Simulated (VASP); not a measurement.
Runs of VASP 6.6.1 on Ti. The structure is that of space group Im-3m (No. 229), or close to it. The cells are those of the table. 

```csv
cell,gap on the mesh (eV),pressure (GPa)
"a = 2.814 Å, angles 108.7, 108.7, 111.1°, 1 atom",none,0.8
"a = 2.843 Å, angles 108.3, 108.3, 111.9°, 1 atom",none,(a)
"a = 2.843 Å, angles 110.7, 110.7, 107.0°, 1 atom",none,-2.4
"a = 2.828 Å, angles 109.1, 109.1, 110.3°, 1 atom",none,-0.8
"a = 2.828 Å, angles 110.3, 110.3, 107.8°, 1 atom",none,-0.8
"a = 2.857 Å, angles 109.9, 109.9, 108.7°, 1 atom",none,-4.0
```

Alike in all rows: task single point; level r2SCAN; potentials or basis VASP PAW PBE potentials, release 64 (Ti_sv); no spin polarisation; k mesh 20 × 20 × 20; cutoff (eV) 520; smearing gaussian 0.15 eV.

Estimate the missing entries.

(a) -2.3.

Caveats: the PAW data sets were made with another functional, which shifts forces and pressure a little; the cell stands under tension (at least some runs).

A gap of «none» marks levels without a gap at the run's occupations.

Run times: 6 timed runs behind this (r2SCAN single point) took 12 to 18 min of wall time each (median 13 min), on one MPI rank of AMD EPYC 7R43 (Zen 3). Launch command: `mpirun -np 1 vasp_std > vasp.out`. The hosts were shared, so the times are rough.
